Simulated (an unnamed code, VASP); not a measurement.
**Bi: VASP beside the unnamed code**

```
Bi
1.0
     2.26672    1.30869    3.87544
    -2.26672    1.30869    3.87544
     0.00000   -2.61738    3.87544
Bi
2
Direct
  0.23788 0.23788 0.23788
  0.76212 0.76212 0.76212
```

Alike in both runs: functional PBE; dispersion D3(BJ); k mesh 12 × 12 × 12; occupations fermi-dirac, width 0.15 eV; no spin polarisation.

The unnamed code relaxed the structure, and its values are those at the end. VASP's run is a single point on that final structure, the one shown.

|  | VASP | unnamed code |
| --- | --- | --- |
| version | VASP 6.6.1 | unnamed code |
| potentials or method | VASP PAW PBE potentials, release 64 (Bi_d) | scalar-relativistic, plane waves, PAW |
| plane-wave cutoff (eV) | 500 | 420 |
| valence electrons in the cell | 30 | 30 |

|  | VASP | unnamed code | unnamed code less VASP |
| --- | --- | --- | --- |
| gap on the k mesh at the Fermi level (eV) | none | none | - |
| pressure (GPa) | 0.0 | 0.0 | +0.05 |
| rms of the force components (eV/Å) | 0.003 | 0.000 | -0.0035 |

A gap of «none» marks a metal or a gap that the smearing closes.

Spin-orbit coupling is off throughout.

Time and hardware:

- unnamed code: 8.8 s of wall time on 8 threads of an Intel Xeon 6975P-C (Granite Rapids), started by `dft run input.yaml --threads 8 --pin off --max-ram 20480MiB --backend cpu --events-out ev --progress --plain --runs-dir out`.

Each time is that of a single run on a host shared with other jobs, which can slow it. The unnamed code's time covers its whole relaxation, of 6 steps. The unnamed code was a development build. These times show the scale of the cost.
